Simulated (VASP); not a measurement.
# Si: single point with LDA

Si:

```xyz
4
Lattice="3.6607 0.0000 0.0000 -1.8304 3.1703 0.0000 0.0000 0.0000 6.7823" Properties=species:S:1:pos:R:3 pbc="T T T"
Si    0.0000    2.1135    0.5246
Si    1.8304    1.0568    3.9157
Si    0.0000    2.1135    2.8665
Si    1.8304    1.0568    6.2577
```

This isn't the form of Si at room conditions, which is diamond.

This cell differs from its parent crystal: atoms shifted along a free coordinate, c/a of the conventional cell at fixed volume 1.8527.

```json
{"Program": "VASP 6.6.1", "Task": "single point", "Functional": "LDA", "Potentials or basis": "VASP PAW LDA potentials, release 64 (Si)", "Cutoff": "520 eV", "k mesh": "12 × 12 × 6", "Occupations": "gaussian, width 0.03 eV", "Spin": "no spin polarisation"}
```

- Pressure: -1.5 GPa
- Largest force: 1.371 eV/Å
- Band gap on the k mesh: zero (bands 8 and 9 overlap by 0.70 eV)

Forces in eV/Å, atoms in the order of the input:
```
Si   0.000  0.000 -1.371
Si   0.000  0.000 -1.371
Si   0.000  0.000  1.371
Si   0.000  0.000  1.371
```

Stress tensor (GPa, compression positive):
```
  3.10   0.00   0.00
  0.00   3.10   0.00
  0.00   0.00 -10.62
```

Levels at points of the mesh, in eV from the Fermi level:
```tsv
k point	band 6	band 7	band 8	band 9	band 10	band 11
(0.00, 0.00, 0.00)	-0.84	0.50	0.50	0.53	2.23	2.24
(0.50, 0.00, 0.00)	-3.71	-2.64	-1.23	0.76	1.52	2.22
(0.00, 0.00, 0.50)	-0.33	-0.33	-0.33	2.67	2.67	3.25
(0.50, 0.00, 0.50)	-3.39	-2.09	-2.09	0.05	0.05	1.63
```

Wall time 43 s on 1 thread of AMD EPYC 9R45 96-Core Processor (Zen 5), on a shared host, peak memory 0.16 GiB.

Caveat: the stress differs along the axes, from -11 to 3 GPa; semilocal functionals underestimate gaps, and a narrow one can read as zero; forces of over 1 eV/Å act on the atoms, so gaps and moduli don't describe the material at rest.
